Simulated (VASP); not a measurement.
# Fe (Im-3m) in VASP: further runs

Fe is run at these levels: LDA; tasks: single point.

Everything below comes from runs of VASP 6.6.1. Logs are shortened: lines on timing, memory, paths and dates and some standing lists are left out, and cuts for length are marked.

### Step 1. The cell of the first run

Symmetry: Im-3m, No. 229, cubic system. Conventional cell: a = 2.700 Å, b = 2.700 Å, c = 2.700 Å, α = 90.00°, β = 90.00°, γ = 90.00°. Within 3.1 Å of Fe (site symmetry m-3m) lie 14 Fe at 2.34 to 2.70 Å.

### Step 2. Single point, LDA

The input, INCAR:

```
PREC = Accurate ; ENCUT = 520
EDIFF = 1E-6 ; ISMEAR = -1
SIGMA = 0.1 ; LREAL = False
LASPH = True ; NELM = 80
ALGO = Normal ; ISIF = 2
LWAVE = False ; LCHARG = False
GGA = CA ; NBANDS = 10
```

The input, KPOINTS:

```
regular mesh
0
Gamma
  27 27 27
```

The input, POSCAR:

```
Fe
1.0
   -1.3498227879      1.3498227879      1.3498227879
    1.3498227879     -1.3498227879      1.3498227879
    1.3498227879      1.3498227879     -1.3498227879
Fe
1
Direct
    0.0000000000      0.0000000000      0.0000000000
```

Potentials or basis: VASP PAW LDA potentials, release 64 (Fe).

Run with:

```bash
$ cat potpaw_LDA.64/Fe/POTCAR > POTCAR
$ mpirun -np 1 vasp_std > vasp.out
```

OUTCAR:

```text
PREC = Accurate
   ENCUT = 520
   EDIFF = 1E-6
   ISMEAR = -1
   LREAL = False
   LASPH = True
   NELM = 80
   ISIF = 2
   GGA = CA

 ion  position               nearest neighbor table
   1  0.000  0.000  0.000-

  LATTYP: Found a body centered cubic cell.
 ALAT       =     2.6996455758

  Lattice vectors:

 A1 = (  -1.3498227879,   1.3498227879,   1.3498227879)
 A2 = (   1.3498227879,  -1.3498227879,   1.3498227879)
 A3 = (   1.3498227879,   1.3498227879,  -1.3498227879)

Analysis of symmetry for initial positions (statically):
=====================================================================
 Subroutine PRICEL returns:
 Original cell was already a primitive cell.

 Routine SETGRP: Setting up the symmetry group for a
 body centered cubic supercell.

 Subroutine GETGRP returns: Found 48 space group operations
 (whereof 48 operations were pure point group operations)
 out of a pool of 48 trial point group operations.

The static configuration has the point symmetry O_h .

Analysis of symmetry for dynamics (positions and initial velocities):
=====================================================================
 Subroutine PRICEL returns:
 Original cell was already a primitive cell.

 Routine SETGRP: Setting up the symmetry group for a
 body centered cubic supercell.

 Subroutine GETGRP returns: Found 48 space group operations
 (whereof 48 operations were pure point group operations)
 out of a pool of 48 trial point group operations.

The dynamic configuration has the point symmetry O_h .

 Subroutine INISYM returns: Found 48 space group operations
 (whereof 48 operations are pure point group operations),
 and found     1 'primitive' translations

----------------------------------------------------------------------------------------

                                     Primitive cell

  volume of cell :       9.8376

  direct lattice vectors                    reciprocal lattice vectors
    -1.349822788  1.349822788  1.349822788     0.000000000  0.370418995  0.370418995
     1.349822788 -1.349822788  1.349822788     0.370418995  0.000000000  0.370418995
     1.349822788  1.349822788 -1.349822788     0.370418995  0.370418995  0.000000000

  length of vectors
     2.337961650  2.337961650  2.337961650     0.523851566  0.523851566  0.523851566

  position of ions in fractional coordinates (direct lattice)
     0.000000000  0.000000000  0.000000000

  ion indices of the primitive-cell ions
   primitive index   ion index
                 1           1

----------------------------------------------------------------------------------------

 KPOINTS: regular mesh

Automatic generation of k-mesh.
 Grid dimensions read from file:
 generate k-points for:   27   27   27

 Generating k-lattice:

  Cartesian coordinates                     Fractional coordinates (reciprocal lattice)
     0.000000000  0.013719222  0.013719222     0.037037037  0.000000000  0.000000000
     0.013719222  0.000000000  0.013719222     0.000000000  0.037037037  0.000000000
     0.013719222  0.013719222  0.000000000     0.000000000  0.000000000  0.037037037

  Length of vectors
     0.019401910  0.019401910  0.019401910

  Shift w.r.t. Gamma in fractional coordinates (k-lattice)
     0.000000000  0.000000000  0.000000000

 Subroutine IBZKPT returns following result:
 ===========================================

 Found    560 irreducible k-points:

 Following reciprocal coordinates:
            Coordinates               Weight
  0.000000  0.000000  0.000000      1.000000
  0.037037  0.000000  0.000000     12.000000
  0.074074  0.000000  0.000000     12.000000
  0.111111  0.000000  0.000000     12.000000
  0.148148  0.000000  0.000000     12.000000
  0.185185  0.000000  0.000000     12.000000
[... 16 lines left out ...]
  0.333333  0.037037 -0.000000     48.000000
  0.370370  0.037037  0.000000     48.000000
 [... further k-points ...]
   k-points           NKPTS =    560   k-points in BZ     NKDIM =    560   number of bands    NBANDS=     10
   number of dos      NEDOS =    301   number of ions     NIONS =      1
   total plane-waves  NPLWV =   5832
   dimension x,y,z NGX =    18 NGY =   18 NGZ =   18
   dimension x,y,z NGXF=    36 NGYF=   36 NGZF=   36
   ions per type =               1
   NGX,Y,Z   is equivalent  to a cutoff of  12.80, 12.80, 12.80 a.u.
   NGXF,Y,Z  is equivalent  to a cutoff of  25.60, 25.60, 25.60 a.u.
 SYSTEM =  unknown system
   PREC   = accura    normal or accurate (medium, high low for compatibility)
   ISTART =      0    job   : 0-new  1-cont  2-samecut
   ICHARG =      2    charge: 1-file 2-atom 10-const
   ISPIN  =      1    spin polarized calculation?
   LNONCOLLINEAR =      F non collinear calculations
   LSORBIT =      F    spin-orbit coupling
   LASPH  =      T    aspherical Exc in radial PAW
   ENCUT  =  520.0 eV  38.22 Ry    6.18 a.u.   4.35  4.35  4.35*2*pi/ulx,y,z
   NELM   =     80;   NELMIN=  2; NELMDL= -5     # of ELM steps
   EDIFF  = 0.1E-05   stopping-criterion for ELM
   LREAL  =      F    real-space projection
   EDIFFG = 0.1E-04   stopping-criterion for IOM
   NSW    =      0    number of steps for IOM
   IBRION =     -1    ionic relax: 0-MD 1-quasi-New 2-CG
   NFREE  =      0    steps in history (QN), initial steepest desc. (CG)
   ISIF   =      2    stress and relaxation
   ISYM   =      2    0-nonsym 1-usesym 2-fastsym
   POTIM  = 0.5000    time-step for ionic-motion
   TEBEG  =    0.0;   TEEND  =   0.0 temperature during run
   PSTRESS=    0.0 pullay stress
   NELECT =       8.0000    total number of electrons
   NUPDOWN=      -1.0000    fix difference up-down
   EMIN   =  10.00;   EMAX   =-10.00  energy-range for DOS
   EFERMI =   0.00;   METHOD = LEGACY
   ISMEAR =    -1;   SIGMA  =   0.10  broadening in eV -4-tet -1-fermi 0-gaus
   EFERMI_NEDOS =   21; number of points for ismear=-14 and -15
   IALGO  =     38    algorithm
   IMIX   =      4    mixing-type and parameters
     AMIX     =   0.40;   BMIX     =  1.00
     AMIX_MAG =   1.60;   BMIX_MAG =  1.00
  volume/ion in A,a.u.               =       9.84        66.39
  Fermi-wavevector in a.u.,A,eV,Ry     =   1.528064  2.887621 31.769306  2.334978
  Thomas-Fermi vector in A             =   2.635874
   LORBIT       =      0    0 simple, 1 ext, 2 COOP (PROOUT), +10 PAW based schemes
   GGA     = CA    functional components
   LHFCALC =     F    Hartree Fock is set to
   AEXX    =    0.0000 exact exchange contribution
   IVDW    =     0    specifies the selected vdW correction
   LEPSILON=     F    determine dielectric tensor
   LRPA    =     F    only Hartree local field effects (RPA)
 non-spin polarized calculation
  energy-cutoff  :      520.00
  volume of cell :        9.84
 maximum number of plane-waves:       276
 NGX is ok and might be reduce to    18
   NGX =  9   NGY =  9   NGZ =  9

 number of electron       8.0000003 magnetization

 Free energy of the ion-electron system (eV)
  ---------------------------------------------------
  ext. energy  EPLUGINS =         0.00000000
  ---------------------------------------------------
  free energy    TOTEN  =        -9.02858521 eV

  energy without entropy =       -8.93118490  energy(sigma->0) =       -8.97988506

 E-fermi :   7.3299     XC(G=0): -14.2755

 val. band max:        7.3264450821   @ k =   0.1852   0.1852   0.1111
 cond. band min:       7.3307694584   @ k =   0.1852   0.0370   0.0370
 fundamental gap:      0.0043243763
 Fermi energy:         7.3298783491

 k-point     1 :       0.0000    0.0000    0.0000
  band No.  band energies     occupation
      1      -1.8884      2.00000
      2       5.3726      2.00000
      3       5.3726      2.00000
      4       5.3726      2.00000
      5       7.2681      1.29954
      6       7.2681      1.29954
      7      33.6942      0.00000
      8      33.6942      0.00000
      9      33.6942      0.00000
     10      39.9533      0.00000

 k-point     2 :       0.0370    0.0000    0.0000
  band No.  band energies     occupation
      1      -1.8242      2.00000
      2       5.3514      2.00000
      3       5.3705      2.00000
      4       5.4118      2.00000
      5       7.2449      1.40114
      6       7.2697      1.29207
      7      33.3519      0.00000
      8      33.6328      0.00000
      9      33.6834      0.00000
     10      39.7276      0.00000

 k-point     3 :       0.0741    0.0000    0.0000
  band No.  band energies     occupation
      1      -1.6333      2.00000
      2       5.2893      2.00000
      3       5.3616      2.00000
      4       5.5284      2.00000
      5       7.1818      1.62947
      6       7.2749      1.26827
      7      32.4489      0.00000
      8      33.4205      0.00000
      9      33.6530      0.00000
     10      39.3145      0.00000

 k-point     4 :       0.1111    0.0000    0.0000
  band No.  band energies     occupation
      1      -1.3220      2.00000
      2       5.1905      2.00000
      3       5.3386      2.00000
      4       5.7185      2.00000
      5       7.0971      1.82233
      6       7.2842      1.22460
      7      31.1854      0.00000
      8      33.0038      0.00000
      9      33.6082      0.00000
     10      39.0757      0.00000

 k-point     5 :       0.1481    0.0000    0.0000
  band No.  band energies     occupation
      1      -0.9015      2.00000
      2       5.0617      2.00000
      3       5.2940      2.00000
      4       5.9759      2.00000
      5       7.0168      1.91633
      6       7.2984      1.15605
      7      29.6958      0.00000
      8      32.3750      0.00000
      9      33.5554      0.00000
     10      38.0433      0.00000

 k-point     6 :       0.1852    0.0000    0.0000
  band No.  band energies     occupation
      1      -0.3905      2.00000
      2       4.9112      2.00000
      3       5.2287      2.00000
      4       6.2915      1.99994
      5       6.9654      1.94909
      6       7.3183      1.05797
      7      28.0650      0.00000
      8      31.5967      0.00000
      9      33.5004      0.00000
     10      36.7223      0.00000

 k-point     7 :       0.2222    0.0000    0.0000
  band No.  band energies     occupation
      1       0.1807      2.00000
      2       4.7480      2.00000
      3       5.1646      2.00000
      4       6.6534      1.99770
      5       6.9558      1.95361
      6       7.3440      0.92956
      7      26.3556      0.00000
      8      30.7550      0.00000
      9      33.4476      0.00000
     10      35.4592      0.00000

 k-point     8 :       0.2593    0.0000    0.0000
  band No.  band energies     occupation
      1       0.7637      2.00000
      2       4.5814      2.00000
      3       5.1526      2.00000
      4       6.9862      1.93767
      5       7.0463      1.88911
      6       7.3751      0.77760
      7      24.6188      0.00000
      8      29.9199      0.00000
      9      33.3995      0.00000
     10      34.2722      0.00000

 k-point     9 :       0.2963    0.0000    0.0000
  band No.  band energies     occupation
      1       1.2873      2.00000
      2       4.4205      2.00000
      3       5.2683      2.00000
      4       7.0454      1.89009
      5       7.4103      0.61841
      6       7.4518      0.45598
      7      22.8992      0.00000
      8      29.1401      0.00000
      9      33.1822      0.00000
     10      33.3581      0.00000
[... 118 lines left out ...]
 k-point    19 :       0.1852    0.0370    0.0000
  band No.  band energies     occupation
      1      -0.0674      2.00000
      2       4.8323      2.00000
      3       5.1584      2.00000
      4       6.5124      1.99944
      5       6.9328      1.96298
      6       7.3489      0.90533
      7      27.2285      0.00000
      8      30.8055      0.00000
      9      33.6577      0.00000
     10      35.6793      0.00000

 k-point    20 :       0.2222    0.0370    0.0000
  band No.  band energies     occupation
      1       0.5160      2.00000
      2       4.6664      2.00000
      3       5.1078      2.00000
      4       6.8893      1.97589
      5       6.9501      1.95616
      6       7.3807      0.75100
      7      25.5069      0.00000
      8      30.0103      0.00000
      9      33.4329      0.00000
     10      34.6822      0.00000

 k-point    21 :       0.2593    0.0370    0.0000
  band No.  band energies     occupation
      1       1.0787      2.00000
      2       4.5022      2.00000
      3       5.1403      2.00000
      4       6.9882      1.93646
      5       7.3050      1.12383
      6       7.4184      0.58413
      7      23.7762      0.00000
      8      29.2415      0.00000
      9      32.9182      0.00000
     10      34.0540      0.00000

 k-point    22 :       0.2963    0.0370    0.0000
  band No.  band energies     occupation
      1       1.5421      2.00000
      2       4.3480      2.00000
      3       5.3335      2.00000
      4       7.0604      1.87338
      5       7.4548      0.44564
      6       7.7218      0.03895
      7      22.0818      0.00000
      8      28.5373      0.00000
      9      32.1275      0.00000
     10      33.8063      0.00000

 k-point    23 :       0.3333    0.0370   -0.0000
  band No.  band energies     occupation
      1       1.8451      2.00000
      2       4.2115      2.00000
      3       5.7308      2.00000
      4       7.1434      1.73176
      5       7.5005      0.30720
      6       8.1207      0.00073
      7      20.4708      0.00000
      8      27.9263      0.00000
      9      31.3336      0.00000
     10      33.6936      0.00000

 k-point    24 :       0.3704    0.0370    0.0000
  band No.  band energies     occupation
      1       1.9937      2.00000
      2       4.0988      2.00000
      3       6.2762      1.99995
      4       7.2239      1.48542
      5       7.5625      0.17793
      6       8.4855      0.00002
      7      19.0030      0.00000
      8      27.4298      0.00000
      9      30.6530      0.00000
     10      33.6280      0.00000

 [... further k-points ...]
[... 5 lines left out ...]
  --------------------------------------------------------------------------------------
  -------------------------------------------------------------------------------------
  Total       -0.0105383     -0.0105383     -0.0105383     -0.0000000      0.0000000     -0.0000000
  in kB       -1.7162900     -1.7162900     -1.7162900     -0.0000000      0.0000000     -0.0000000
  external PRESSURE =      -1.7162900 kB  Pullay stress =       0.0000000 kB

 VOLUME and BASIS-vectors are now :
 -----------------------------------------------------------------------------
  energy-cutoff  :      520.00
  volume of cell :        9.84
      direct lattice vectors                 reciprocal lattice vectors
    -1.349822788  1.349822788  1.349822788     0.000000000  0.370418995  0.370418995
     1.349822788 -1.349822788  1.349822788     0.370418995  0.000000000  0.370418995
     1.349822788  1.349822788 -1.349822788     0.370418995  0.370418995  0.000000000

 POSITION                                       TOTAL-FORCE (eV/Angst)
 -----------------------------------------------------------------------------------
      0.00000      0.00000      0.00000         0.000000     -0.000000     -0.000000
 -----------------------------------------------------------------------------------
    total drift:                                0.000000     -0.000000      0.000000

  FREE ENERGIE OF THE ION-ELECTRON SYSTEM (eV)
  ---------------------------------------------------
  free  energy   TOTEN  =        -9.0285852066 eV

  energy  without entropy=       -8.9311849035  energy(sigma->0) =       -8.97988506
```

Run time: 36 s. Hardware: 1 thread of AMD EPYC 7R13 (Zen 3), shared host; peak memory 0.13 GiB.

What came out:

- Free energy: -9.0286 eV
- Pressure: -0.2 GPa
- Band gap on the k mesh: zero (band 4 reaches 8.48 eV, above the bottom of band 5 at 6.19 eV)

Levels at points of the mesh, in eV from the Fermi level:
```csv
k point,band 1,band 2,band 3,band 4,band 5,band 6,band 7,band 8
"(0.00, 0.00, 0.00)",-9.22,-1.96,-1.96,-1.96,-0.06,-0.06,26.36,26.36
```

Caveat: the run has no spin polarisation.

### Step 3. Single point, LDA, collinear spin, ferromagnetic start

This run uses another cell than the first one, of 10.39 Å³/atom, 1.056 times its volume.

The input, INCAR:

```
SYSTEM = Fe
ALGO = Normal
EDIFF = 1E-7
ENCUT = 520
ISIF = 2
ISMEAR = 1
ISPIN = 2
LASPH = .TRUE.
LCHARG = .FALSE.
LMAXMIX = 4
LORBIT = 11
LREAL = .FALSE.
LWAVE = .FALSE.
MAGMOM = 1.988
NBANDS = 14
NELM = 150
PREC = Accurate
SIGMA = 0.2
```

The input, KPOINTS:

```
k-points
0
G
  16 16 16
  0 0 0
```

The input, POSCAR:

```
Fe
1.0
   -1.3745984210      1.3745984210      1.3745984210
    1.3745984210     -1.3745984210      1.3745984210
    1.3745984210      1.3745984210     -1.3745984210
Fe
1
Direct
    0.0000000000      0.0000000000      0.0000000000
```

Potentials or basis: VASP PAW LDA potentials, release 64 (Fe).

Run with:

```bash
$ cat potpaw_LDA.64/Fe/POTCAR > POTCAR
$ mpirun -np 1 vasp_std > vasp.out
```

Wall time 46 s (1 thread of AMD EPYC 7R43 (Zen 3), shared host); peak memory 0.11 GiB.

It converged, with:

```yaml
Free_energy: -9.2247 eV
Pressure: -0.9 GPa
Net_moment: 1.95 μB per cell
Site_moments: Fe +1.91 μB
Valence_electrons_inside_the_program's_atomic_spheres: Fe 7.48
```

Levels at points of the mesh, in eV from the Fermi level:
Spin up:
| k point | band 1 | band 2 | band 3 | band 4 | band 5 | band 6 | band 7 | band 8 | band 9 | band 10 |
| --- | --- | --- | --- | --- | --- | --- | --- | --- | --- | --- |
| (0.00, 0.00, 0.00) | -9.12 | -2.51 | -2.51 | -2.51 | -0.97 | -0.97 | 25.67 | 25.67 | 25.67 | 31.42 |
| (0.50, 0.00, 0.00) | -5.50 | -3.78 | -0.93 | -0.73 | 0.34 | 0.62 | 8.15 | 18.94 | 21.43 | 24.68 |
| (0.50, 0.50, 0.50) | -5.40 | -5.40 | 0.30 | 0.30 | 0.30 | 10.38 | 10.38 | 10.38 | 16.58 | 16.58 |
Spin down:
```
           k point  band 1  band 2  band 3  band 4  band 5  band 6  band 7
(0.00, 0.00, 0.00)   -8.75   -0.94   -0.94   -0.94    1.13    1.13   25.85
(0.50, 0.00, 0.00)   -4.38   -2.36    0.72    1.05    1.42    2.44    9.37
(0.50, 0.50, 0.50)   -3.96   -3.96    2.10    2.10    2.10   10.84   10.84
```

### Step 4. Single point, LDA, collinear spin, ferromagnetic start

This run uses another cell than the first one, of 10.39 Å³/atom, 1.056 times its volume.

The input, INCAR:

```
PREC = Accurate
ENCUT = 520
EDIFF = 1E-7
ISMEAR = 1
SIGMA = 0.3
LREAL = F
LASPH = T
NELM = 150
ALGO = Normal
ISIF = 2
LWAVE = F
LCHARG = F
ISPIN = 2
MAGMOM = 1.988
LORBIT = 11
LMAXMIX = 4
GGA = CA
NBANDS = 14
```

The input, KPOINTS:

```
Automatic mesh
0
Gamma
  16 16 16
```

POSCAR is that of step 3.

Run with:

```bash
$ cat potpaw_LDA.64/Fe/POTCAR > POTCAR
$ mpirun -np 1 vasp_std > vasp.out
```

Run time: 44 s. Hardware: 1 thread of AMD EPYC 7R43 (Zen 3), shared host; peak memory 0.11 GiB.

Results (log left out):

```yaml
Free_energy: -9.2243 eV
Pressure: -0.6 GPa
Band_gap_on_the_k_mesh: zero (filled and empty bands overlap)
Net_moment: 1.96 μB per cell
Site_moments: Fe +1.93 μB
Valence_electrons_inside_the_program's_atomic_spheres: Fe 7.48
```

Levels at points of the mesh, in eV from the Fermi level:
Spin up:
```
           k point  band 1  band 2  band 3  band 4  band 5  band 6  band 7  band 8  band 9  band 10
(0.00, 0.00, 0.00)   -9.11   -2.51   -2.51   -2.51   -0.96   -0.96   25.68   25.68   25.68    31.43
(0.50, 0.00, 0.00)   -5.49   -3.78   -0.92   -0.73    0.35    0.62    8.15   18.95   21.44    24.69
(0.50, 0.50, 0.50)   -5.39   -5.39    0.30    0.30    0.30   10.39   10.39   10.39   16.58    16.58
```
Spin down:
```
           k point  band 1  band 2  band 3  band 4  band 5  band 6  band 7  band 8
(0.00, 0.00, 0.00)   -8.74   -0.92   -0.92   -0.92    1.15    1.15   25.86   25.86
(0.50, 0.00, 0.00)   -4.37   -2.34    0.73    1.06    1.43    2.46    9.38   19.26
(0.50, 0.50, 0.50)   -3.95   -3.95    2.12    2.12    2.12   10.85   10.85   10.85
```

[end of part 1 of 2]
